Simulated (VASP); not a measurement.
# AlGa3P4 in VASP: a series of runs

AlGa3P4 is run at these levels: PBE; tasks: single point.

Program: VASP 6.6.1. These are calculated values, not measurements. Logs are shortened: lines on timing, memory, paths and dates and some standing lists are left out, and cuts for length are marked.

### Step 1. The cell of the first run

It takes space group P-4m2 (No. 115, tetragonal). The conventional cell has a = 3.896 Å, b = 3.896 Å, c = 11.007 Å, α = 90.00°, β = 90.00°, γ = 90.00°. Al (site symmetry -4m2) has 4 P at 2.38 Å within 3.1 Å. Ga (site symmetry 2mm) has 4 P at 2.38 to 2.39 Å within 3.2 Å. Ga (site symmetry -4m2) has 4 P at 2.38 Å within 3.1 Å. Within 3.1 Å of P (site symmetry 2mm) lie 4 Ga at 2.38 Å. Within 3.1 Å of P (site symmetry 2mm) lie 2 Al at 2.38 Å and 2 Ga at 2.39 Å.

### Step 2. Single point, PBE

INCAR

```
SYSTEM = AlGa3P4
ALGO = Normal
EDIFF = 1E-6
ENCUT = 520
GGA = PE
ISIF = 2
ISMEAR = 0
LASPH = .True.
LCHARG = .True.
LELF = .True.
LREAL = .False.
LVHAR = .True.
LWAVE = .False.
NBANDS = 41
NELM = 60
PREC = Accurate
SIGMA = 0.1
```

KPOINTS

```
k-points
0
Gamma
  4 4 2
  0 0 0
```

POSCAR

```
AlGa3P4
1.0
    3.8955582000      0.0000000000      0.0000000000
    0.0000000000      3.8955582000      0.0000000000
    0.0000000000      0.0000000000     11.0071317000
Al Ga P
1 3 4
Direct
    0.5000000000      0.5000000000      0.5000000000
    0.0000000000      0.0000000000      0.7500250000
    0.5000000000      0.5000000000      0.0000000000
    0.0000000000      0.0000000000      0.2499750000
    0.5000000000      0.0000000000      0.8750500000
    0.0000000000      0.5000000000      0.1249500000
    0.5000000000      0.0000000000      0.3755610000
    0.0000000000      0.5000000000      0.6244390000
```

Potentials or basis: VASP PAW PBE potentials, release 64 (Al, Ga_d, P).

On the command line:

```
cat potpaw_PBE.64/Al/POTCAR potpaw_PBE.64/Ga_d/POTCAR potpaw_PBE.64/P/POTCAR > POTCAR
mpirun -np 1 vasp_std > vasp.out
```

OUTCAR:

```text
SYSTEM = AlGa3P4
   EDIFF = 1E-6
   ENCUT = 520
   GGA = PE
   ISIF = 2
   ISMEAR = 0
   LASPH = .True.
   LREAL = .False.
   NELM = 60
   PREC = Accurate

 ion  position               nearest neighbor table
   1  0.500  0.500  0.500-   7 2.38   8 2.38   7 2.38   8 2.38
   2  0.000  0.000  0.750-   5 2.38   5 2.38   8 2.39   8 2.39
   3  0.500  0.500  0.000-   5 2.38   6 2.38   5 2.38   6 2.38
   4  0.000  0.000  0.250-   6 2.38   6 2.38   7 2.39   7 2.39
   5  0.500  0.000  0.875-   3 2.38   3 2.38   2 2.38   2 2.38
   6  0.000  0.500  0.125-   3 2.38   3 2.38   4 2.38   4 2.38
   7  0.500  0.000  0.376-   1 2.38   1 2.38   4 2.39   4 2.39
   8  0.000  0.500  0.624-   1 2.38   1 2.38   2 2.39   2 2.39

  LATTYP: Found a simple tetragonal cell.
 ALAT       =     3.8955582000
 C/A-ratio  =     2.8255595565

  Lattice vectors:

 A1 = (   3.8955582000,   0.0000000000,   0.0000000000)
 A2 = (   0.0000000000,   3.8955582000,   0.0000000000)
 A3 = (   0.0000000000,   0.0000000000,  11.0071317000)

Analysis of symmetry for initial positions (statically):
=====================================================================
 Subroutine PRICEL returns:
 Original cell was already a primitive cell.

 Routine SETGRP: Setting up the symmetry group for a
 simple tetragonal supercell.

 Subroutine GETGRP returns: Found  8 space group operations
 (whereof  8 operations were pure point group operations)
 out of a pool of 16 trial point group operations.

The static configuration has the point symmetry D_2d.

Analysis of symmetry for dynamics (positions and initial velocities):
=====================================================================
 Subroutine PRICEL returns:
 Original cell was already a primitive cell.

 Routine SETGRP: Setting up the symmetry group for a
 simple tetragonal supercell.

 Subroutine GETGRP returns: Found  8 space group operations
 (whereof  8 operations were pure point group operations)
 out of a pool of 16 trial point group operations.

The dynamic configuration has the point symmetry D_2d.

 Subroutine INISYM returns: Found  8 space group operations
 (whereof  8 operations are pure point group operations),
 and found     1 'primitive' translations

----------------------------------------------------------------------------------------

                                     Primitive cell

  volume of cell :     167.0373

  direct lattice vectors                    reciprocal lattice vectors
     3.895558200  0.000000000  0.000000000     0.256702621  0.000000000  0.000000000
     0.000000000  3.895558200  0.000000000     0.000000000  0.256702621  0.000000000
     0.000000000  0.000000000 11.007131700     0.000000000  0.000000000  0.090850189

  length of vectors
     3.895558200  3.895558200 11.007131700     0.256702621  0.256702621  0.090850189

  position of ions in fractional coordinates (direct lattice)
     0.500000000  0.500000000  0.500000000
     0.000000000  0.000000000  0.750025000
     0.500000000  0.500000000  0.000000000
     0.000000000  0.000000000  0.249975000
     0.500000000  0.000000000  0.875050000
     0.000000000  0.500000000  0.124950000
     0.500000000  0.000000000  0.375561000
     0.000000000  0.500000000  0.624439000

  ion indices of the primitive-cell ions
   primitive index   ion index
                 1           1
                 2           2
                 3           3
                 4           4
                 5           5
                 6           6
                 7           7
                 8           8

----------------------------------------------------------------------------------------

 KPOINTS: k-points

Automatic generation of k-mesh.
 Grid dimensions read from file:
 generate k-points for:    4    4    2

 Generating k-lattice:

  Cartesian coordinates                     Fractional coordinates (reciprocal lattice)
     0.064175655  0.000000000  0.000000000     0.250000000  0.000000000  0.000000000
     0.000000000  0.064175655  0.000000000     0.000000000  0.250000000  0.000000000
     0.000000000  0.000000000  0.045425095     0.000000000  0.000000000  0.500000000

  Length of vectors
     0.064175655  0.064175655  0.045425095

  Shift w.r.t. Gamma in fractional coordinates (k-lattice)
     0.000000000  0.000000000  0.000000000

 Subroutine IBZKPT returns following result:
 ===========================================

 Found     12 irreducible k-points:

 Following reciprocal coordinates:
            Coordinates               Weight
  0.000000  0.000000  0.000000      1.000000
  0.250000  0.000000  0.000000      4.000000
  0.500000  0.000000  0.000000      2.000000
  0.250000  0.250000  0.000000      4.000000
  0.500000  0.250000  0.000000      4.000000
  0.500000  0.500000  0.000000      1.000000
  0.000000  0.000000  0.500000      1.000000
  0.250000  0.000000  0.500000      4.000000
  0.500000  0.000000  0.500000      2.000000
  0.250000  0.250000  0.500000      4.000000
  0.500000  0.250000  0.500000      4.000000
  0.500000  0.500000  0.500000      1.000000
   k-points           NKPTS =     12   k-points in BZ     NKDIM =     12   number of bands    NBANDS=     41
   number of dos      NEDOS =    301   number of ions     NIONS =      8
   total plane-waves  NPLWV =  75600
   dimension x,y,z NGX =    30 NGY =   30 NGZ =   84
   dimension x,y,z NGXF=    60 NGYF=   60 NGZF=  168
   ions per type =               1   3   4
   NGX,Y,Z   is equivalent  to a cutoff of  12.80, 12.80, 12.69 a.u.
   NGXF,Y,Z  is equivalent  to a cutoff of  25.61, 25.61, 25.37 a.u.
 SYSTEM =  AlGa3P4
   PREC   = accura    normal or accurate (medium, high low for compatibility)
   ISTART =      0    job   : 0-new  1-cont  2-samecut
   ICHARG =      2    charge: 1-file 2-atom 10-const
   ISPIN  =      1    spin polarized calculation?
   LNONCOLLINEAR =      F non collinear calculations
   LSORBIT =      F    spin-orbit coupling
   LASPH  =      T    aspherical Exc in radial PAW
   ENCUT  =  520.0 eV  38.22 Ry    6.18 a.u.   7.24  7.24 20.47*2*pi/ulx,y,z
   NELM   =     60;   NELMIN=  2; NELMDL= -5     # of ELM steps
   EDIFF  = 0.1E-05   stopping-criterion for ELM
   LREAL  =      F    real-space projection
   EDIFFG = 0.1E-04   stopping-criterion for IOM
   NSW    =      0    number of steps for IOM
   IBRION =     -1    ionic relax: 0-MD 1-quasi-New 2-CG
   NFREE  =      0    steps in history (QN), initial steepest desc. (CG)
   ISIF   =      2    stress and relaxation
   ISYM   =      2    0-nonsym 1-usesym 2-fastsym
   POTIM  = 0.5000    time-step for ionic-motion
   TEBEG  =    0.0;   TEEND  =   0.0 temperature during run
   PSTRESS=    0.0 pullay stress
   NELECT =      62.0000    total number of electrons
   NUPDOWN=      -1.0000    fix difference up-down
   EMIN   =  10.00;   EMAX   =-10.00  energy-range for DOS
   EFERMI =   0.00;   METHOD = LEGACY
   ISMEAR =     0;   SIGMA  =   0.10  broadening in eV -4-tet -1-fermi 0-gaus
   EFERMI_NEDOS =   21; number of points for ismear=-14 and -15
   IALGO  =     38    algorithm
   IMIX   =      4    mixing-type and parameters
     AMIX     =   0.40;   BMIX     =  1.00
     AMIX_MAG =   1.60;   BMIX_MAG =  1.00
  volume/ion in A,a.u.               =      20.88       140.90
  Fermi-wavevector in a.u.,A,eV,Ry     =   1.176524  2.223308 18.833310  1.384209
  Thomas-Fermi vector in A             =   2.312887
   LORBIT       =      0    0 simple, 1 ext, 2 COOP (PROOUT), +10 PAW based schemes
   GGA     = PE    functional components
   LHFCALC =     F    Hartree Fock is set to
   AEXX    =    0.0000 exact exchange contribution
   IVDW    =     0    specifies the selected vdW correction
   LEPSILON=     F    determine dielectric tensor
   LRPA    =     F    only Hartree local field effects (RPA)
 non-spin polarized calculation
 Gauss-broadening in eV      SIGMA  =   0.10
  energy-cutoff  :      520.00
  volume of cell :      167.04
 maximum number of plane-waves:      4558
 NGX is ok and might be reduce to    30

 number of electron      61.9999975 magnetization

 Free energy of the ion-electron system (eV)
  ---------------------------------------------------
  ext. energy  EPLUGINS =         0.00000000
  ---------------------------------------------------
  free energy    TOTEN  =       -37.57462414 eV

  energy without entropy =      -37.57462414  energy(sigma->0) =      -37.57462414

 E-fermi :   4.8354     XC(G=0):  -9.5394

 val. band max:        4.3588623842   @ k =   0.0000   0.0000   0.0000
 cond. band min:       5.9659650742   @ k =   0.5000   0.0000   0.0000
 fundamental gap:      1.6071026900
 Fermi energy:         4.8353981784

 k-point     1 :       0.0000    0.0000    0.0000
  band No.  band energies     occupation
      1     -10.1458      2.00000
      2     -10.1203      2.00000
      3     -10.0700      2.00000
      4     -10.0516      2.00000
      5     -10.0516      2.00000
      6     -10.0387      2.00000
[... 33 lines left out ...]
     40       8.3951      0.00000
     41       8.3971      0.00000

 k-point     2 :       0.2500    0.0000    0.0000
  band No.  band energies     occupation
      1     -10.1350      2.00000
      2     -10.1162      2.00000
      3     -10.0796      2.00000
      4     -10.0668      2.00000
      5     -10.0459      2.00000
      6     -10.0397      2.00000
[... 33 lines left out ...]
     40       9.2604      0.00000
     41       9.9318      0.00000

 k-point     3 :       0.5000    0.0000    0.0000
  band No.  band energies     occupation
      1     -10.1285      2.00000
      2     -10.1230      2.00000
      3     -10.1006      2.00000
      4     -10.0701      2.00000
      5     -10.0399      2.00000
      6     -10.0366      2.00000
[... 347 lines left out ...]
      2     -10.1384      2.00000
      3     -10.0971      2.00000
      4     -10.0780      2.00000
      5     -10.0273      2.00000
      6     -10.0241      2.00000
[... 33 lines left out ...]
     40      10.7556      0.00000
     41      10.7643      0.00000

 k-point    12 :       0.5000    0.5000    0.5000
  band No.  band energies     occupation
      1     -10.1546      2.00000
      2     -10.1546      2.00000
      3     -10.0929      2.00000
      4     -10.0929      2.00000
      5     -10.0097      2.00000
      6     -10.0097      2.00000
[... 33 lines left out ...]
     40      12.6510      0.00000
     41      12.7639      0.00000

------------------------ aborting loop because EDIFF is reached ----------------------------------------

  FORCE on cell =-STRESS in cart. coord.  units (eV):
  Direction    XX          YY          ZZ          XY          YZ          ZX
  --------------------------------------------------------------------------------------
  -------------------------------------------------------------------------------------
  Total        0.3622349      0.3622349     -0.4877839      0.0000000     -0.0000000      0.0000000
  in kB        3.4744599      3.4744599     -4.6786919      0.0000000     -0.0000000      0.0000000
  external PRESSURE =       0.7567427 kB  Pullay stress =       0.0000000 kB

 VOLUME and BASIS-vectors are now :
 -----------------------------------------------------------------------------
  energy-cutoff  :      520.00
  volume of cell :      167.04
      direct lattice vectors                 reciprocal lattice vectors
     3.895558200  0.000000000  0.000000000     0.256702621  0.000000000  0.000000000
     0.000000000  3.895558200  0.000000000     0.000000000  0.256702621  0.000000000
     0.000000000  0.000000000 11.007131700     0.000000000  0.000000000  0.090850189

 POSITION                                       TOTAL-FORCE (eV/Angst)
 -----------------------------------------------------------------------------------
      1.94778      1.94778      5.50357         0.000000      0.000000      0.000000
      0.00000      0.00000      8.25562         0.000000      0.000000      0.003822
      1.94778      1.94778      0.00000         0.000000     -0.000000      0.000000
      0.00000      0.00000      2.75151         0.000000      0.000000     -0.003822
      1.94778      0.00000      9.63179         0.000000      0.000000      0.001467
      0.00000      1.94778      1.37534        -0.000000      0.000000     -0.001467
      1.94778      0.00000      4.13385         0.000000      0.000000      0.017889
      0.00000      1.94778      6.87328         0.000000      0.000000     -0.017889
 -----------------------------------------------------------------------------------
    total drift:                                0.000000      0.000000      0.000000

  FREE ENERGIE OF THE ION-ELECTRON SYSTEM (eV)
  ---------------------------------------------------
  free  energy   TOTEN  =       -37.5746241395 eV

  energy  without entropy=      -37.5746241395  energy(sigma->0) =      -37.57462414
```

Wall time 59 s (1 thread of AMD EPYC 9R45 (Zen 5), shared host); peak memory 0.26 GiB.

What came out:

| Item | Value |
| --- | --- |
| Free energy | -37.5746 eV |
| Pressure | 0.1 GPa |
| Largest force | 0.018 eV/Å |
| Band gap on the k mesh | 1.61 eV (least direct gap 1.68 eV) |

Forces on the atoms (eV/Å):
```
Al   0.000  0.000  0.000
Ga   0.000  0.000  0.004
Ga   0.000  0.000  0.000
Ga   0.000  0.000 -0.004
P    0.000  0.000  0.001
P    0.000  0.000 -0.001
P    0.000  0.000  0.018
P    0.000  0.000 -0.018
```

Stress tensor (GPa, compression positive):
```
 0.35  0.00  0.00
 0.00  0.35  0.00
 0.00  0.00 -0.47
```

Levels at points of the mesh, in eV from the valence-band top:
| k point | band 29 | band 30 | band 31 | band 32 | band 33 | band 34 |
| --- | --- | --- | --- | --- | --- | --- |
| (0.00, 0.00, 0.00) | -0.02 | 0.00 | 0.00 | 1.68 | 1.73 | 2.05 |
| (0.50, 0.00, 0.00) | -1.00 | -0.97 | -0.97 | 1.61 | 2.04 | 3.21 |
| (0.50, 0.50, 0.00) | -2.45 | -2.45 | -2.44 | 1.67 | 1.67 | 1.74 |
| (0.00, 0.00, 0.50) | -0.67 | -0.49 | -0.49 | 1.65 | 1.85 | 2.55 |
| (0.50, 0.00, 0.50) | -1.03 | -1.01 | -1.01 | 2.56 | 2.64 | 2.67 |
| (0.50, 0.50, 0.50) | -2.87 | -2.81 | -2.81 | 2.60 | 2.60 | 2.73 |

A k mesh can miss the band edges.

[end of part 1 of 2]
